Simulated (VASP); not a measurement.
# TiSi (P1) in VASP: single point with r2SCAN

Aim: the single point of TiSi with r2SCAN.

All numbers are computed with VASP 6.6.1; they aren't measurements. Logs are shortened: lines on timing, memory, paths and dates and some standing lists are left out, and cuts for length are marked.

## 1. The cell of the first run

The typed cell holds 2 atoms: a = 3.533 Å, b = 2.736 Å, c = 2.902 Å, α = 81.29°, β = 93.40°, γ = 94.57°.

## 2. Single point, r2SCAN

File POSCAR:

```
TiSi
1.0
    3.5290123211     -0.0255598505     -0.1701816584
   -0.1048515408      1.7729130205      2.0812169853
   -0.0804963930     -1.8997810419      2.1922135735
Ti Si
1 1
Direct
    0.0000343380      0.0505581594      0.0506426942
    0.4999656620      0.5509418406      0.5508573058
```

File INCAR.step1:

```
SYSTEM = TiSi
PREC = Accurate
ENCUT = 550
ISMEAR = 0
SIGMA = 0.15
LREAL = .False.
LASPH = .True.
NELM = 120
NBANDS = 15
GGA = PE
ALGO = Normal
EDIFF = 1E-5
LWAVE = .True.
LCHARG = .False.
GGA_COMPAT = .False.
```

File INCAR.step2:

```
SYSTEM = TiSi
PREC = Accurate
ENCUT = 550
EDIFF = 1E-6
ISMEAR = 0
SIGMA = 0.15
LREAL = .False.
LASPH = .True.
NELM = 120
ALGO = Normal
ISIF = 2
LWAVE = .False.
LCHARG = .True.
METAGGA = R2SCAN
LMIXTAU = .True.
LELF = .True.
LVHAR = .True.
NBANDS = 15
ISTART = 1
GGA_COMPAT = .False.
```

File KPOINTS:

```
regular mesh
0
Gamma
  10 12 12
  0 0 0
```

Potentials or basis: VASP PAW PBE potentials, release 64 (Ti_sv, Si).

Command:

```
cat potpaw_PBE.64/Ti_sv/POTCAR potpaw_PBE.64/Si/POTCAR > POTCAR
cp INCAR.step1 INCAR
mpirun -np 1 vasp_std > vasp.out
cp INCAR.step2 INCAR
mpirun -np 1 vasp_std > vasp.out
```

OUTCAR:

```text
SYSTEM = TiSi
   PREC = Accurate
   ENCUT = 550
   EDIFF = 1E-6
   ISMEAR = 0
   LREAL = .False.
   LASPH = .True.
   NELM = 120
   ISIF = 2
   METAGGA = R2SCAN
   ISTART = 1

 ion  position               nearest neighbor table
   1  0.000  0.051  0.051-   2 2.53   2 2.53   2 2.56   2 2.56   2 2.65   2 2.65   2 2.90   2 2.90

   2  0.500  0.551  0.551-   1 2.53   1 2.53   1 2.56   1 2.56   1 2.65   1 2.65   1 2.90   1 2.90

  LATTYP: Found a triclinic cell.
 ALAT       =     5.0658929192
 B/A-ratio  =     1.4551603213
 C/A-ratio  =     0.5728453351
 COS(alpha) =     0.0006737250
 COS(beta)  =     0.5324281441
 COS(gamma) =     0.8075853896

  Lattice vectors:

 A1 = (   3.5046571733,   3.6471342119,  -0.2811782466)
 A2 = (   6.9531731014,   1.7217933195,   1.7408536685)
 A3 = (   0.0804963930,   1.8997810419,  -2.1922135735)

Analysis of symmetry for initial positions (statically):
=====================================================================
 Subroutine PRICEL returns:
 Original cell was already a primitive cell.

 Routine SETGRP: Setting up the symmetry group for a
 triclinic supercell.

 Subroutine GETGRP returns: Found  1 space group operations
 (whereof  1 operations were pure point group operations)
 out of a pool of  2 trial point group operations.

The static configuration has the point symmetry C_1 .

Analysis of symmetry for dynamics (positions and initial velocities):
=====================================================================
 Subroutine PRICEL returns:
 Original cell was already a primitive cell.

 Routine SETGRP: Setting up the symmetry group for a
 triclinic supercell.

 Subroutine GETGRP returns: Found  1 space group operations
 (whereof  1 operations were pure point group operations)
 out of a pool of  2 trial point group operations.

The dynamic configuration has the point symmetry C_1 .

 Subroutine INISYM returns: Found  1 space group operations
 (whereof  1 operations are pure point group operations),
 and found     1 'primitive' translations

----------------------------------------------------------------------------------------

                                     Primitive cell

  volume of cell :      27.6093

  direct lattice vectors                    reciprocal lattice vectors
     3.529012321 -0.025559850 -0.170181658     0.283978945  0.002257446  0.012383800
    -0.104851541  1.772913021  2.081216985     0.013739592  0.279711874  0.242903935
    -0.080496393 -1.899781042  2.192213574     0.009001375 -0.265374202  0.226516115

  length of vectors
[... 88 lines left out ...]
   ISIF   =      2    stress and relaxation
   ISYM   =      2    0-nonsym 1-usesym 2-fastsym
   POTIM  = 0.5000    time-step for ionic-motion
   TEBEG  =    0.0;   TEEND  =   0.0 temperature during run
   PSTRESS=    0.0 pullay stress
   NELECT =      16.0000    total number of electrons
   NUPDOWN=      -1.0000    fix difference up-down
   EMIN   =  10.00;   EMAX   =-10.00  energy-range for DOS
   EFERMI =   0.00;   METHOD = LEGACY
   ISMEAR =     0;   SIGMA  =   0.15  broadening in eV -4-tet -1-fermi 0-gaus
   EFERMI_NEDOS =   21; number of points for ismear=-14 and -15
   IALGO  =     38    algorithm
   IMIX   =      4    mixing-type and parameters
     AMIX     =   0.40;   BMIX     =  1.00
     AMIX_MAG =   1.60;   BMIX_MAG =  1.00
  volume/ion in A,a.u.               =      13.80        93.16
  Fermi-wavevector in a.u.,A,eV,Ry     =   1.364886  2.579260 25.346477  1.862914
  Thomas-Fermi vector in A             =   2.491163
   LORBIT       =      0    0 simple, 1 ext, 2 COOP (PROOUT), +10 PAW based schemes
   METAGGA = R2SCAN    functional components
   LHFCALC =     F    Hartree Fock is set to
   AEXX    =    0.0000 exact exchange contribution
   IVDW    =     0    specifies the selected vdW correction
   LEPSILON=     F    determine dielectric tensor
   LRPA    =     F    only Hartree local field effects (RPA)
 non-spin polarized calculation
 Gauss-broadening in eV      SIGMA  =   0.15
  energy-cutoff  :      550.00
  volume of cell :       27.61
 maximum number of plane-waves:       824
   NGX = 13   NGY = 11   NGZ = 11

 number of electron      15.9999999 magnetization

 Free energy of the ion-electron system (eV)
  ---------------------------------------------------
  ext. energy  EPLUGINS =         0.00000000
  ---------------------------------------------------
  free energy    TOTEN  =       -22.66365882 eV

  energy without entropy =      -22.65392004  energy(sigma->0) =      -22.65878943

 E-fermi :  10.8660     XC(G=0): -12.8807

 val. band max:       10.8606912623   @ k =  -0.2000   0.0833   0.0833
 cond. band min:      10.8725788926   @ k =   0.3000   0.0000   0.0833
 fundamental gap:      0.0118876303
 Fermi energy:        10.8659810635

 k-point     1 :       0.0000    0.0000    0.0000
  band No.  band energies     occupation
      1     -48.0698      2.00000
      2     -23.4267      2.00000
      3     -23.1133      2.00000
      4     -22.8947      2.00000
      5      -1.7619      2.00000
      6       8.4168      2.00000
      7       9.3865      2.00000
      8      10.1098      2.00000
      9      12.4357      0.00000
     10      13.4811      0.00000
     11      14.0146      0.00000
     12      15.1346      0.00000
     13      17.3916      0.00000
     14      18.9408      0.00000
[... 401 lines left out ...]
      2     -23.4607      2.00000
      3     -23.1310      2.00000
      4     -23.0353      2.00000
      5      -0.3039      2.00000
      6       6.0056      2.00000
      7       9.8442      2.00000
      8      10.3130      2.00000
      9      12.1484      0.00000
     10      12.3762      0.00000
     11      13.4603      0.00000
     12      16.7203      0.00000
     13      17.6592      0.00000
     14      20.2045      0.00000
     15      21.6098      0.00000

 [... further k-points ...]
[... 5 lines left out ...]
  --------------------------------------------------------------------------------------
  -------------------------------------------------------------------------------------
  Total        2.8138954      1.1431567      1.4711401      0.2823496      0.4171679      0.1637018
  in kB      163.2913168     66.3377777     85.3707659     16.3848444     24.2083991      9.4996723
  external PRESSURE =     104.9999534 kB  Pullay stress =       0.0000000 kB

 VOLUME and BASIS-vectors are now :
 -----------------------------------------------------------------------------
  energy-cutoff  :      550.00
  volume of cell :       27.61
      direct lattice vectors                 reciprocal lattice vectors
     3.529012321 -0.025559850 -0.170181658     0.283978945  0.002257446  0.012383800
    -0.104851541  1.772913021  2.081216985     0.013739592  0.279711874  0.242903935
    -0.080496393 -1.899781042  2.192213574     0.009001375 -0.265374202  0.226516115

 POSITION                                       TOTAL-FORCE (eV/Angst)
 -----------------------------------------------------------------------------------
     -0.00926     -0.00658      0.21624        -0.000415      0.002179      0.002858
      1.66228     -0.08252      2.26914         0.000415     -0.002179     -0.002858
 -----------------------------------------------------------------------------------
    total drift:                                0.000011      0.000105     -0.000139

  FREE ENERGIE OF THE ION-ELECTRON SYSTEM (eV)
  ---------------------------------------------------
  free  energy   TOTEN  =       -22.6636588195 eV

  energy  without entropy=      -22.6539200363  energy(sigma->0) =      -22.65878943
```

OUTCAR.step1:

```text
SYSTEM = TiSi
   PREC = Accurate
   ENCUT = 550
   ISMEAR = 0
   LREAL = .False.
   LASPH = .True.
[... 659 lines left out ...]
     -0.00926     -0.00658      0.21624        -0.000372      0.002081      0.002655
      1.66228     -0.08252      2.26914         0.000372     -0.002081     -0.002655
 -----------------------------------------------------------------------------------
    total drift:                                0.000004      0.000037     -0.000025

  FREE ENERGIE OF THE ION-ELECTRON SYSTEM (eV)
  ---------------------------------------------------
  free  energy   TOTEN  =       -14.1982342653 eV

  energy  without entropy=      -14.1878141440  energy(sigma->0) =      -14.19302420
```

OSZICAR.step1:

```text
N       E                     dE             d eps       ncg     rms          rms(c)
DAV:   1     0.107513644065E+03    0.10751E+03   -0.73591E+03 21720   0.121E+03
DAV:   2    -0.824626823680E+01   -0.11576E+03   -0.11001E+03 22434   0.320E+02
DAV:   3    -0.155865459538E+02   -0.73403E+01   -0.71748E+01 35309   0.681E+01
DAV:   4    -0.157851301222E+02   -0.19858E+00   -0.19825E+00 23703   0.110E+01
DAV:   5    -0.157919966876E+02   -0.68666E-02   -0.68660E-02 32074   0.183E+00    0.125E+01
DAV:   6    -0.143236668490E+02    0.14683E+01   -0.45623E+00 25660   0.309E+01    0.392E+00
DAV:   7    -0.142055766106E+02    0.11809E+00   -0.47369E-01 24514   0.945E+00    0.304E+00
DAV:   8    -0.142021673162E+02    0.34093E-02   -0.10766E-01 28896   0.353E+00    0.940E-01
DAV:   9    -0.141976344236E+02    0.45329E-02   -0.18759E-02 25052   0.188E+00    0.340E-01
DAV:  10    -0.141982443899E+02   -0.60997E-03   -0.14477E-03 26128   0.402E-01    0.474E-02
DAV:  11    -0.141982395585E+02    0.48314E-05   -0.25955E-04 26397   0.134E-01    0.689E-02
DAV:  12    -0.141982342653E+02    0.52932E-05   -0.21897E-05 24535   0.586E-02
   1 F= -.14198234E+02 E0= -.14193024E+02  d E =-.104201E-01
```

It took 18 min on 1 thread of Oxide Virtual Turin-like, shared host; peak memory 0.39 GiB.

What came out:

| Item | Value |
| --- | --- |
| Free energy | -22.6637 eV |
| Pressure | 10.5 GPa |
| Largest force | 0.004 eV/Å |
| Band gap on the k mesh | zero (bands 8 and 9 overlap by 1.29 eV) |

Forces on the atoms (eV/Å):
```
Ti   0.000  0.002  0.003
Si   0.000 -0.002 -0.003
```

Stress tensor (GPa, compression positive):
```
16.33  1.64  0.95
 1.64  6.63  2.42
 0.95  2.42  8.54
```

Caveat: the stress differs along the axes, from 7 to 16 GPa; the PAW data sets were made with another functional, which shifts forces and pressure a little.
